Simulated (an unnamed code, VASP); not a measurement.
**TaN: VASP beside the unnamed code**

```
Ta N
1.0
     2.94993    0.00000    0.00000
    -1.47496    2.55471    0.00000
     0.00000    0.00000    2.89820
Ta N
1 1
Cartesian
  1.4750 0.8516 0.0000
  0.0000 1.7031 1.4491
```

Alike in both runs: functional PBE; k mesh 12 × 12 × 8; occupations gaussian, width 0.1 eV; no spin polarisation.

The unnamed code relaxed the structure, and its values are those at the end. VASP's run is a single point on that final structure, the one shown.

```csv
,VASP,unnamed code
version,VASP 6.6.1,unnamed code
potentials or method,"VASP PAW PBE potentials, release 64 (Ta_pv, N)","scalar-relativistic, plane waves, PAW"
plane-wave cutoff (eV),520,420
valence electrons in the cell,16,18
```

```tsv
	VASP	unnamed code	unnamed code less VASP
gap on the k mesh at the Fermi level (eV)	none	none	-
pressure (GPa)	0.7	0.0	-0.65
```

A gap of «none» marks a metal or a gap that the smearing closes. VASP's potentials hold 16 valence electrons a cell and the unnamed code's 18, so a difference there can come from the potentials and not from the codes.

Spin-orbit coupling is off throughout.

Run times:

|  | VASP | unnamed code |
| --- | --- | --- |
| wall time | not given | 27 s |
| run on | 1 core | 2 threads |
| processor | Intel Xeon 8259CL | Intel Xeon at 2.5 GHz (Skylake/Cascade Lake) |
| launch command | `mpirun -np 1 vasp_std > vasp.out` | `dft run input.yaml --threads 2 --pin off --max-ram 5120MiB --backend cpu --events-out ev --progress --plain --runs-dir out` |

Each time is that of a single run on a host shared with other jobs, which can slow it. The unnamed code's time covers its whole relaxation, of 8 steps. The unnamed code was a development build. These times show the scale of the cost.
